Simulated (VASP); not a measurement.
The system is NdBi2S3.

```
Nd Bi S
1.0
     4.92027    0.00000    0.00000
    -2.46013    4.26108    0.00000
     0.00000    0.00000    6.76942
Nd Bi S
1 2 3
Cartesian
  0.0000 0.0000 0.0000
  0.0000 2.8407 2.5119
  2.4601 1.4204 4.2575
  0.0000 2.8407 5.7530
  2.4601 1.4204 1.0164
  0.0000 0.0000 3.3847
```

The cell was generated, and may not be a known phase.

| Property | Result |
| --- | --- |
| Program | VASP 6.6.1 |
| Task | relaxation of cell and atoms |
| Functional | PBE |
| Potentials or basis | VASP PAW PBE potentials, release 64 (Nd_3, Bi_d, S), 4f in core |
| Cutoff | 500 eV |
| k mesh | 6 × 6 × 6 |
| Occupations | gaussian, width 0.1 eV |
| Spin | no spin polarisation |

At the start: pressure -0.2 GPa; volume 23.65 Å³/atom.

Question: Where does the relaxation end?

Answer: Over 37 steps the energy falls by 53.1 meV/atom and the volume is 26.92 Å³/atom (+13.8 %); space group P-3m1 (No. 164, to 0.1 Å) before and after.

Step by step:
```
step  energy change (eV)  largest force (eV/Å)  pressure (GPa)  volume (Å³)
   1              0.0000                0.0885           -0.22       141.93
   2             -0.0022                0.0978            0.15       141.27
   3             -0.0026                0.1049            0.40       140.84
   4             -0.0040                0.0962            0.38       140.91
   5             -0.0077                0.0689            0.33       141.13
   6             -0.0121                0.0693            0.26       141.57
   7             -0.0073                0.1989            0.23       142.40
   8             -0.0125                0.1045            0.23       141.78
   9             -0.0154                0.0915           -0.07       142.62
  10             -0.0188                0.1054           -0.77       144.65
  11             -0.0197                0.1078           -0.78       144.74
  12             -0.0224                0.1155           -0.80       145.02
  13             -0.0287                0.1307           -0.84       145.58
  14             -0.0435                0.1618           -0.89       146.66
  15             -0.0808                0.2204           -0.94       148.71
  16             -0.1521                0.3086           -0.99       152.40
  17             -0.1521                0.4653           -0.96       158.17
  18             -0.1783                0.3777           -1.00       154.84
  19             -0.1816                0.3962           -0.99       155.63
  20             -0.1992                0.3969           -0.11       155.33
  21             -0.1993                0.3977           -0.05       155.31
  22             -0.2135                0.3838            0.08       155.19
  23             -0.2492                0.3143            0.51       154.83
  24             -0.2727                0.1385            1.53       154.12
  25             -0.2744                0.1097            1.27       154.28
  26             -0.2858                0.0902            0.72       155.85
  27             -0.2920                0.1027           -0.11       158.41
  28             -0.2921                0.1009           -0.04       158.19
  29             -0.2951                0.0953           -0.03       158.40
  30             -0.3030                0.0785            0.01       159.00
  31             -0.3137                0.0443            0.08       160.16
  32             -0.3091                0.2025            0.26       162.35
  33             -0.3164                0.0960            0.15       160.98
  34             -0.3176                0.0258           -0.27       162.14
  35             -0.3177                0.0406           -0.19       161.89
  36             -0.3187                0.0114           -0.04       161.59
  37             -0.3187                0.0085           -0.01       161.54
```

Final structure:
```cif
data_structure
_symmetry_space_group_name_H-M 'P 1'
_symmetry_Int_Tables_number 1
_cell_length_a 4.5128
_cell_length_b 4.5128
_cell_length_c 9.1591
_cell_angle_alpha 90.000
_cell_angle_beta 90.000
_cell_angle_gamma 120.000
_cell_volume 161.54
loop_
_atom_site_label
_atom_site_type_symbol
_atom_site_fract_x
_atom_site_fract_y
_atom_site_fract_z
_atom_site_occupancy
Nd1 Nd 0.00000 0.00000 0.00000 1
Bi1 Bi 0.33333 0.66667 0.37375 1
Bi2 Bi 0.66667 0.33333 0.62625 1
S1 S 0.33333 0.66667 0.85223 1
S2 S 0.66667 0.33333 0.14777 1
S3 S 0.00000 0.00000 0.50000 1
```

Caveat: a cell axis changed by over 15 % at a fixed basis, so the end point is rough; an odd number of electrons without spin polarisation forces a metal; a magnetic or distorted state may lie lower; the run has no spin polarisation.

Time and hardware: the PBE cell relaxation behind this (6 atoms in its input) took 30 min (wall time) on one MPI rank of Intel Xeon 6975P-C (Granite Rapids). The command was `mpirun -np 1 vasp_std > vasp.out`. The host was shared with other jobs, which can slow a run.
